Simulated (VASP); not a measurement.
# AcMnSi (P-6m2) in VASP: relaxation of shape and atoms at fixed volume with PBE

Aim: the relaxation of shape and atoms at fixed volume of AcMnSi with PBE.

All numbers are computed with VASP 6.6.1; they aren't measurements. Logs are shortened: lines on timing, memory, paths and dates and some standing lists are left out, and cuts for length are marked.

**1. The cell of the first run**

Symmetry: P-6m2, No. 187, hexagonal system. The conventional cell has a = 4.326 Å, b = 4.326 Å, c = 4.659 Å, α = 90.00°, β = 90.00°, γ = 120.00°. Within 4.7 Å of Ac (site symmetry -6m2) lie 6 Mn at 3.42 Å and 6 Si at 3.42 Å and 8 Ac at 4.33 to 4.66 Å. Mn (site symmetry -6m2) has 3 Si at 2.50 Å and 6 Ac at 3.42 Å within 3.5 Å. Si (site symmetry -6m2) has 3 Mn at 2.50 Å and 6 Ac at 3.42 Å within 3.5 Å.

**2. Relaxation of shape and atoms at fixed volume, PBE, collinear spin, ferromagnetic start**

INCAR

```
PREC = Accurate ; ENCUT = 600
EDIFF = 1E-7 ; ISMEAR = 0
SIGMA = 0.05 ; LREAL = F
LASPH = T ; NELM = 150
ALGO = Normal ; ISIF = 4
LWAVE = F ; LCHARG = F
ISPIN = 2 ; MAGMOM = 0 3.72 0
LORBIT = 11 ; LMAXMIX = 6
GGA = PE ; IBRION = 2
NSW = 60 ; EDIFFG = -0.04
```

KPOINTS

```
Automatic mesh
0
Gamma
  6 6 4
```

POSCAR

```
AcMnSi
1.0
    4.3260337940     -0.0000000001      0.0000000000
   -2.1630168969      3.7464551632      0.0000000000
    0.0000000000      0.0000000000      4.6589523814
Ac Mn Si
1 1 1
Direct
    0.0000000000      0.0000000000      0.0000000000
    0.6666666667      0.3333333333      0.5000000000
    0.3333333333      0.6666666667      0.5000000000
```

Potentials or basis: VASP PAW PBE potentials, release 64 (Ac, Mn_pv, Si).

Run with:

```
cat potpaw_PBE.64/Ac/POTCAR potpaw_PBE.64/Mn_pv/POTCAR potpaw_PBE.64/Si/POTCAR > POTCAR
mpirun -np 1 vasp_std > vasp.out
```

OUTCAR:

```text
PREC = Accurate
   ENCUT = 600
   EDIFF = 1E-7
   ISMEAR = 0
   LREAL = F
   LASPH = T
   NELM = 150
   ISIF = 4
   ISPIN = 2
   LORBIT = 11
   GGA = PE
   IBRION = 2
   NSW = 60
   EDIFFG = -0.04

 ion  position               nearest neighbor table
   1  0.000  0.000  0.000-   2 3.42   3 3.42   2 3.42   3 3.42   3 3.42   3 3.42   2 3.42   2 3.42
                             2 3.42   2 3.42   3 3.42   3 3.42
   2  0.667  0.333  0.500-   3 2.50   3 2.50   3 2.50   1 3.42   1 3.42   1 3.42   1 3.42   1 3.42
                             1 3.42
   3  0.333  0.667  0.500-   2 2.50   2 2.50   2 2.50   1 3.42   1 3.42   1 3.42   1 3.42   1 3.42
                             1 3.42

  LATTYP: Found a hexagonal cell.
 ALAT       =     4.3260337940
 C/A-ratio  =     1.0769570011

  Lattice vectors:

 A1 = (   4.3260337940,  -0.0000000001,   0.0000000000)
 A2 = (  -2.1630168969,   3.7464551632,   0.0000000000)
 A3 = (   0.0000000000,   0.0000000000,   4.6589523814)

Analysis of symmetry for initial positions (statically):
=====================================================================
 Subroutine PRICEL returns:
 Original cell was already a primitive cell.

 Routine SETGRP: Setting up the symmetry group for a
 hexagonal supercell.

 Subroutine GETGRP returns: Found 12 space group operations
 (whereof 12 operations were pure point group operations)
 out of a pool of 24 trial point group operations.

The static configuration has the point symmetry D_3h.

Analysis of symmetry for dynamics (positions and initial velocities):
=====================================================================
 Subroutine PRICEL returns:
 Original cell was already a primitive cell.

 Routine SETGRP: Setting up the symmetry group for a
 hexagonal supercell.

 Subroutine GETGRP returns: Found 12 space group operations
 (whereof 12 operations were pure point group operations)
 out of a pool of 24 trial point group operations.

The dynamic configuration has the point symmetry D_3h.

Analysis of structural, dynamic, and magnetic symmetry:
=====================================================================
 Subroutine PRICEL returns:
 Original cell was already a primitive cell.

 Routine SETGRP: Setting up the symmetry group for a
 hexagonal supercell.

 Subroutine GETGRP returns: Found 12 space group operations
 (whereof 12 operations were pure point group operations)
 out of a pool of 24 trial point group operations.

The overall configuration has the point symmetry D_3h.

[... 109 lines left out ...]
   EMIN   =  10.00;   EMAX   =-10.00  energy-range for DOS
[... 5 lines left out ...]
     AMIX     =   0.40;   BMIX     =  1.00
     AMIX_MAG =   1.60;   BMIX_MAG =  1.00
  volume/ion in A,a.u.               =      25.17       169.85
  Fermi-wavevector in a.u.,A,eV,Ry     =   1.176146  2.222594 18.821206  1.383320
  Thomas-Fermi vector in A             =   2.312515
   LORBIT       =     11    0 simple, 1 ext, 2 COOP (PROOUT), +10 PAW based schemes
   GGA     = PE    functional components
   LHFCALC =     F    Hartree Fock is set to
   AEXX    =    0.0000 exact exchange contribution
   IVDW    =     0    specifies the selected vdW correction
   LEPSILON=     F    determine dielectric tensor
   LRPA    =     F    only Hartree local field effects (RPA)
 conjugate gradient relaxation of ions
 spin polarized calculation
 Gauss-broadening in eV      SIGMA  =   0.05
  energy-cutoff  :      600.00
  volume of cell :       75.51
 maximum number of plane-waves:      2545
 NGX is ok and might be reduce to    36
   NGX = 17   NGY = 17   NGZ = 19

--------------------------------------- Ionic step        1  -------------------------------------------

 number of electron      28.0000003 magnetization       3.5430827

 Free energy of the ion-electron system (eV)
  ---------------------------------------------------
  ext. energy  EPLUGINS =         0.00000000
  ---------------------------------------------------
  free energy    TOTEN  =       -19.28377633 eV

  energy without entropy =      -19.27843226  energy(sigma->0) =      -19.28110430

------------------------ aborting loop because EDIFF is reached ----------------------------------------

  FORCE on cell =-STRESS in cart. coord.  units (eV):
  Direction    XX          YY          ZZ          XY          YZ          ZX
  --------------------------------------------------------------------------------------
  -------------------------------------------------------------------------------------
  Total       -0.0348230     -0.0348230     -0.9812866     -0.0000000      0.0000000      0.0000000
  in kB       -0.7388879     -0.7388879    -20.8212937     -0.0000000      0.0000000      0.0000000
  external PRESSURE =      -7.4330232 kB  Pullay stress =       0.0000000 kB
[... 61 lines left out ...]
--------------------------------------- Ionic step        3  -------------------------------------------

 number of electron      28.0000002 magnetization       3.5331995

 Free energy of the ion-electron system (eV)
  ---------------------------------------------------
  ext. energy  EPLUGINS =         0.00000000
  ---------------------------------------------------
  free energy    TOTEN  =       -19.29143673 eV

  energy without entropy =      -19.28552665  energy(sigma->0) =      -19.28848169

 E-fermi :   6.7060     XC(G=0): -10.1920

 val. band max:        6.7032103820   @ k =   0.5000   0.0000   0.0000
 cond. band min:       6.7140188402   @ k =   0.1667   0.0000   0.5000
 fundamental gap:      0.0108084581
 Fermi energy:         6.7060413728

 spin component 1

 k-point     1 :       0.0000    0.0000    0.0000
  band No.  band energies     occupation
      1     -43.2609      1.00000
      2     -43.1837      1.00000
      3     -43.1837      1.00000
      4     -28.3872      1.00000
      5      -8.1596      1.00000
      6      -7.9582      1.00000
[... 459 lines left out ...]
      6      -8.3016      1.00000
[... 12 lines left out ...]
     19      10.9012      0.00000
     20      10.9470      0.00000
 Fermi energy:         6.7060413728

 spin component 2

 k-point     1 :       0.0000    0.0000    0.0000
  band No.  band energies     occupation
      1     -39.5900      1.00000
      2     -39.5900      1.00000
      3     -39.5705      1.00000
      4     -28.4023      1.00000
      5      -8.1622      1.00000
      6      -8.0045      1.00000
[... 502 lines left out ...]
  FREE ENERGIE OF THE ION-ELECTRON SYSTEM (eV)
  ---------------------------------------------------
  free  energy   TOTEN  =       -19.2914367327 eV

  energy  without entropy=      -19.2855266464  energy(sigma->0) =      -19.28848169

 reached required accuracy - stopping structural energy minimisation

 total charge

# of ion       s       p       d       f       tot
--------------------------------------------------
    1        2.073   5.557   0.549   0.074   8.253
    2        0.346   6.218   4.979   0.000  11.544
    3        0.764   0.899   0.000   0.000   1.663
--------------------------------------------------
tot          3.183  12.675   5.528   0.074  21.460

 magnetization (x)

# of ion       s       p       d       f       tot
--------------------------------------------------
    1       -0.008   0.009  -0.048   0.005  -0.042
    2        0.045   0.045   3.397   0.000   3.488
    3       -0.006  -0.032   0.000   0.000  -0.038
--------------------------------------------------
tot          0.031   0.022   3.349   0.005   3.408
```

CONTCAR:

```text
AcMnSi
   1.00000000000000
     4.3617948625730545   -0.0000000001008407   -0.0000000000000000
    -2.1808974311857123    3.7774251570506210    0.0000000000000000
     0.0000000000000000    0.0000000000000000    4.5828707996941320
  Ac              Mn              Si
     1     1     1
Direct
     0.0000000000000000    0.0000000000000000    0.0000000000000000
     0.6666666667000030    0.3333333332999970    0.5000000000000000
     0.3333333332999970    0.6666666667000030    0.5000000000000000

  0.00000000E+00  0.00000000E+00  0.00000000E+00
  0.00000000E+00  0.00000000E+00  0.00000000E+00
  0.00000000E+00  0.00000000E+00  0.00000000E+00
```

Run time: 97 s. Hardware: 1 thread of Intel Xeon 6975P-C (Granite Rapids), shared host; peak memory 0.32 GiB.

Results:

```yaml
Free_energy: -19.2914 eV
Energy_gained_by_relaxing: 2.6 meV/atom
Ionic_steps: 3
Pressure_after_relaxing: -1.0 GPa
Net_moment: 3.53 μB per cell
Site_moments: Ac -0.04; Mn +3.49; Si -0.04 μB
Valence_electrons_inside_the_program's_atomic_spheres: Ac 8.25; Mn 11.54; Si 1.66
```

Step by step:
```
step  energy change (eV)  largest force (eV/Å)  pressure (GPa)  volume (Å³)
   1              0.0000                0.0000           -0.74        75.51
   2             -0.0066                0.0000           -0.93        75.51
   3             -0.0077                0.0000           -1.04        75.51
```

Final structure:
```xyz
3
Lattice="4.3618 0.0000 0.0000 -2.1809 3.7774 0.0000 0.0000 0.0000 4.5829" Properties=species:S:1:pos:R:3 pbc="T T T"
Ac    0.0000    0.0000    0.0000
Mn    2.1809    1.2591    2.2914
Si    0.0000    2.5183    2.2914
```

Caveat: spin-orbit coupling is left out, which moves the levels of the heavy elements.
